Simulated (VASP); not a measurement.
# MgW (P1) in VASP: single point with PBE

Aim: the single point of MgW with PBE.

All numbers are computed with VASP 6.6.1; they aren't measurements. Logs are shortened: lines on timing, memory, paths and dates and some standing lists are left out, and cuts for length are marked.

## Step 1: The cell of the first run

The typed cell holds 4 atoms: a = 4.470 Å, b = 5.520 Å, c = 4.794 Å, α = 87.84°, β = 88.63°, γ = 89.81°.

## Step 2: Single point, PBE

Input file INCAR:

```
  PREC = Accurate
  ENCUT = 520
  EDIFF = 1E-6
  ISMEAR = -1
  SIGMA = 0.1
  LREAL = False
  LASPH = True
  NELM = 80
  ALGO = Normal
  ISIF = 2
  LWAVE = False
  LCHARG = False
  GGA = PE
  NBANDS = 24
```

Input file KPOINTS:

```
regular mesh
0
Gamma
  4 3 4
```

Input file POSCAR:

```
MgW
1.0
    4.4696720000      0.0069010000      0.0413590000
    0.0083470000      5.5190290000      0.1037960000
    0.0705460000      0.0902660000      4.7929760000
W Mg
2 2
Direct
    0.0610950000      0.2309540000      0.2950230000
    0.0466030000      0.8326480000      0.8477360000
    0.5359390000      0.6467780000      0.2829170000
    0.5575020000      0.3006340000      0.7766780000
```

Potentials or basis: VASP PAW PBE potentials, release 64 (W_sv, Mg).

Command:

```console
cat potpaw_PBE.64/W_sv/POTCAR potpaw_PBE.64/Mg/POTCAR > POTCAR
mpirun -np 1 vasp_std > vasp.out
```

OUTCAR:

```text
PREC = Accurate
   ENCUT = 520
   EDIFF = 1E-6
   ISMEAR = -1
   LREAL = False
   LASPH = True
   NELM = 80
   ISIF = 2
   GGA = PE

 ion  position               nearest neighbor table
   1  0.061  0.231  0.295-   3 3.13   2 3.13   4 3.22   4 3.27   3 3.28   4 3.30   2 3.38   4 3.40

   2  0.047  0.833  0.848-   1 3.13   3 3.20   3 3.20   1 3.38   4 3.39   4 3.46
   3  0.536  0.647  0.283-   4 2.99   1 3.13   4 3.14   2 3.20   2 3.20   1 3.28
   4  0.558  0.301  0.777-   3 2.99   3 3.14   1 3.22   1 3.27   1 3.30   2 3.39   1 3.40   2 3.46

  LATTYP: Found a triclinic cell.
 ALAT       =     6.6327834131
 B/A-ratio  =     0.7228254964
 C/A-ratio  =     1.5817578585
 COS(alpha) =     0.0006378759
 COS(beta)  =     0.5735485855
 COS(gamma) =     0.7389945372

  Lattice vectors:

 A1 = (   4.5402180000,   0.0971670000,   4.8343350000)
 A2 = (   0.0705460000,   0.0902660000,   4.7929760000)
 A3 = (   8.9309970000,  -5.5052270000,  -0.0210780000)

Analysis of symmetry for initial positions (statically):
=====================================================================
 Subroutine PRICEL returns:
 Original cell was already a primitive cell.

 Routine SETGRP: Setting up the symmetry group for a
 triclinic supercell.

 Subroutine GETGRP returns: Found  1 space group operations
 (whereof  1 operations were pure point group operations)
 out of a pool of  2 trial point group operations.

The static configuration has the point symmetry C_1 .

Analysis of symmetry for dynamics (positions and initial velocities):
=====================================================================
 Subroutine PRICEL returns:
 Original cell was already a primitive cell.

 Routine SETGRP: Setting up the symmetry group for a
 triclinic supercell.

 Subroutine GETGRP returns: Found  1 space group operations
 (whereof  1 operations were pure point group operations)
 out of a pool of  2 trial point group operations.

The dynamic configuration has the point symmetry C_1 .

 Subroutine INISYM returns: Found  1 space group operations
 (whereof  1 operations are pure point group operations),
 and found     1 'primitive' translations

----------------------------------------------------------------------------------------

                                     Primitive cell

  volume of cell :     118.1762

  direct lattice vectors                    reciprocal lattice vectors
     4.469672000  0.006901000  0.041359000     0.223760917 -0.000276575 -0.003288244
     0.008347000  5.519029000  0.103796000    -0.000248299  0.181255799 -0.003409931
     0.070546000  0.090266000  4.792976000    -0.001925475 -0.003922863  0.208740861

  length of vectors
     4.469868676  5.520011267  4.794344963     0.223785248  0.181288041  0.208786597

  position of ions in fractional coordinates (direct lattice)
     0.061095000  0.230954000  0.295023000
     0.046603000  0.832648000  0.847736000
     0.535939000  0.646778000  0.282917000
     0.557502000  0.300634000  0.776678000

  ion indices of the primitive-cell ions
   primitive index   ion index
                 1           1
                 2           2
                 3           3
                 4           4

----------------------------------------------------------------------------------------

 KPOINTS: regular mesh

Automatic generation of k-mesh.
 Grid dimensions read from file:
 generate k-points for:    4    3    4

 Generating k-lattice:

  Cartesian coordinates                     Fractional coordinates (reciprocal lattice)
     0.055940229 -0.000069144 -0.000822061     0.250000000 -0.000000000  0.000000000
    -0.000082766  0.060418600 -0.001136644     0.000000000  0.333333333  0.000000000
    -0.000481369 -0.000980716  0.052185215     0.000000000  0.000000000  0.250000000

  Length of vectors
     0.055946312  0.060429347  0.052196649

  Shift w.r.t. Gamma in fractional coordinates (k-lattice)
     0.000000000  0.000000000  0.000000000

 Subroutine IBZKPT returns following result:
 ===========================================

 Found     26 irreducible k-points:

 Following reciprocal coordinates:
            Coordinates               Weight
  0.000000  0.000000  0.000000      1.000000
  0.250000 -0.000000  0.000000      2.000000
  0.500000 -0.000000  0.000000      1.000000
 -0.000000  0.333333 -0.000000      2.000000
  0.250000  0.333333  0.000000      2.000000
  0.500000  0.333333  0.000000      2.000000
[... 16 lines left out ...]
 -0.000000  0.333333  0.500000      2.000000
  0.250000  0.333333  0.500000      2.000000
 [... further k-points ...]
   k-points           NKPTS =     26   k-points in BZ     NKDIM =     26   number of bands    NBANDS=     24
   number of dos      NEDOS =    301   number of ions     NIONS =      4
   total plane-waves  NPLWV =  54432
   dimension x,y,z NGX =    36 NGY =   42 NGZ =   36
   dimension x,y,z NGXF=    72 NGYF=   84 NGZF=   72
   ions per type =               2   2
   NGX,Y,Z   is equivalent  to a cutoff of  13.39, 12.65, 12.48 a.u.
   NGXF,Y,Z  is equivalent  to a cutoff of  26.78, 25.30, 24.97 a.u.
 SYSTEM =  unknown system
   PREC   = accura    normal or accurate (medium, high low for compatibility)
   ISTART =      0    job   : 0-new  1-cont  2-samecut
   ICHARG =      2    charge: 1-file 2-atom 10-const
   ISPIN  =      1    spin polarized calculation?
   LNONCOLLINEAR =      F non collinear calculations
   LSORBIT =      F    spin-orbit coupling
   LASPH  =      T    aspherical Exc in radial PAW
   ENCUT  =  520.0 eV  38.22 Ry    6.18 a.u.   8.31 10.26  8.91*2*pi/ulx,y,z
   NELM   =     80;   NELMIN=  2; NELMDL= -5     # of ELM steps
   EDIFF  = 0.1E-05   stopping-criterion for ELM
   LREAL  =      F    real-space projection
   EDIFFG = 0.1E-04   stopping-criterion for IOM
   NSW    =      0    number of steps for IOM
   IBRION =     -1    ionic relax: 0-MD 1-quasi-New 2-CG
   NFREE  =      0    steps in history (QN), initial steepest desc. (CG)
   ISIF   =      2    stress and relaxation
   ISYM   =      2    0-nonsym 1-usesym 2-fastsym
   POTIM  = 0.5000    time-step for ionic-motion
   TEBEG  =    0.0;   TEEND  =   0.0 temperature during run
   PSTRESS=    0.0 pullay stress
   NELECT =      32.0000    total number of electrons
   NUPDOWN=      -1.0000    fix difference up-down
   EMIN   =  10.00;   EMAX   =-10.00  energy-range for DOS
   EFERMI =   0.00;   METHOD = LEGACY
   ISMEAR =    -1;   SIGMA  =   0.10  broadening in eV -4-tet -1-fermi 0-gaus
   EFERMI_NEDOS =   21; number of points for ismear=-14 and -15
   IALGO  =     38    algorithm
   IMIX   =      4    mixing-type and parameters
     AMIX     =   0.40;   BMIX     =  1.00
     AMIX_MAG =   1.60;   BMIX_MAG =  1.00
  volume/ion in A,a.u.               =      29.54       199.37
  Fermi-wavevector in a.u.,A,eV,Ry     =   1.059127  2.001461 15.262347  1.121751
  Thomas-Fermi vector in A             =   2.194462
   LORBIT       =      0    0 simple, 1 ext, 2 COOP (PROOUT), +10 PAW based schemes
   GGA     = PE    functional components
   LHFCALC =     F    Hartree Fock is set to
   AEXX    =    0.0000 exact exchange contribution
   IVDW    =     0    specifies the selected vdW correction
   LEPSILON=     F    determine dielectric tensor
   LRPA    =     F    only Hartree local field effects (RPA)
 non-spin polarized calculation
  energy-cutoff  :      520.00
  volume of cell :      118.18
 maximum number of plane-waves:      3200
 NGX is ok and might be reduce to    36

 number of electron      31.9999998 magnetization

 Free energy of the ion-electron system (eV)
  ---------------------------------------------------
  ext. energy  EPLUGINS =         0.00000000
  ---------------------------------------------------
  free energy    TOTEN  =       -20.07509736 eV

  energy without entropy =      -19.89763180  energy(sigma->0) =      -19.98636458

 E-fermi :   2.4348     XC(G=0):  -9.0336

 val. band max:        2.4338283792   @ k =   0.5000  -0.0000   0.0000
 cond. band min:       2.4994979851   @ k =   0.2500   0.0000   0.2500
 fundamental gap:      0.0656696060
 Fermi energy:         2.4348287624

 k-point     1 :       0.0000    0.0000    0.0000
  band No.  band energies     occupation
      1     -72.0122      2.00000
      2     -71.9654      2.00000
      3     -36.1191      2.00000
      4     -36.1027      2.00000
      5     -36.0912      2.00000
      6     -36.0571      2.00000
[... 16 lines left out ...]
     23       4.9060      0.00000
     24       6.9012      0.00000

 k-point     2 :       0.2500   -0.0000    0.0000
  band No.  band energies     occupation
      1     -72.0122      2.00000
      2     -71.9654      2.00000
      3     -36.1203      2.00000
      4     -36.1028      2.00000
      5     -36.0922      2.00000
      6     -36.0571      2.00000
[... 16 lines left out ...]
     23       4.9716      0.00000
     24       6.2838      0.00000

 k-point     3 :       0.5000   -0.0000    0.0000
  band No.  band energies     occupation
      1     -72.0122      2.00000
      2     -71.9654      2.00000
      3     -36.1215      2.00000
      4     -36.1028      2.00000
      5     -36.0933      2.00000
      6     -36.0571      2.00000
[... 16 lines left out ...]
     23       5.3969      0.00000
     24       5.9272      0.00000
[... 514 lines left out ...]
 k-point    23 :      -0.0000    0.3333    0.5000
  band No.  band energies     occupation
      1     -72.0120      2.00000
      2     -71.9656      2.00000
      3     -36.1182      2.00000
      4     -36.1046      2.00000
      5     -36.0932      2.00000
      6     -36.0655      2.00000
[... 16 lines left out ...]
     23       7.4083      0.00000
     24       7.7126      0.00000

 k-point    24 :       0.2500    0.3333    0.5000
  band No.  band energies     occupation
      1     -72.0120      2.00000
      2     -71.9655      2.00000
      3     -36.1193      2.00000
      4     -36.1045      2.00000
      5     -36.0943      2.00000
      6     -36.0655      2.00000
[... 16 lines left out ...]
     23       5.1568      0.00000
     24       5.4404      0.00000

 [... further k-points ...]

------------------------ aborting loop because EDIFF is reached ----------------------------------------

  FORCE on cell =-STRESS in cart. coord.  units (eV):
  Direction    XX          YY          ZZ          XY          YZ          ZX
  --------------------------------------------------------------------------------------
  -------------------------------------------------------------------------------------
  Total      -11.7320166    -17.5030692    -16.0511715      0.0192311     -0.9706653     -0.3889085
  in kB     -159.0572261   -237.2984739   -217.6143200      0.2607261    -13.1598291     -5.2726402
  external PRESSURE =    -204.6566733 kB  Pullay stress =       0.0000000 kB

 VOLUME and BASIS-vectors are now :
 -----------------------------------------------------------------------------
  energy-cutoff  :      520.00
  volume of cell :      118.18
      direct lattice vectors                 reciprocal lattice vectors
     4.469672000  0.006901000  0.041359000     0.223760917 -0.000276575 -0.003288244
     0.008347000  5.519029000  0.103796000    -0.000248299  0.181255799 -0.003409931
     0.070546000  0.090266000  4.792976000    -0.001925475 -0.003922863  0.208740861

 POSITION                                       TOTAL-FORCE (eV/Angst)
 -----------------------------------------------------------------------------------
      0.29582      1.30169      1.44054        -0.237971     -2.306328     -0.645202
      0.27505      4.67225      4.15153         0.208071      2.258708      0.490576
      2.42083      3.59882      1.44531         0.035445      0.752922     -0.192478
      2.54915      1.73316      3.77686        -0.005546     -0.705302      0.347105
 -----------------------------------------------------------------------------------
    total drift:                               -0.000263      0.000306      0.000328

  FREE ENERGIE OF THE ION-ELECTRON SYSTEM (eV)
  ---------------------------------------------------
  free  energy   TOTEN  =       -20.0750973617 eV

  energy  without entropy=      -19.8976317965  energy(sigma->0) =      -19.98636458
```

Run time: 29 s. Hardware: 1 thread of Intel Xeon 6975P-C (Granite Rapids), shared host; peak memory 0.25 GiB.

What came out:

```
Free energy            : -20.0751 eV
Pressure               : -20.5 GPa
Largest force          : 2.407 eV/Å
Band gap on the k mesh : zero (bands 16 and 17 overlap by 0.59 eV)
```

Forces on the atoms (eV/Å):
```
W   -0.238 -2.306 -0.645
W    0.208  2.259  0.491
Mg   0.035  0.753 -0.192
Mg  -0.006 -0.705  0.347
```

Stress tensor (GPa, compression positive):
```
-15.91   0.03  -0.53
  0.03 -23.73  -1.32
 -0.53  -1.32 -21.76
```

Caveat: the k points lie up to 0.38 Å⁻¹ apart, too coarse for converged energies and pressures of a metal; spin-orbit coupling is left out, which moves the levels of the heavy elements; forces of over 1 eV/Å act on the atoms, so gaps and moduli don't describe the material at rest.

The gap in the log of VASP goes by the Fermi energy; the results here count the filled bands.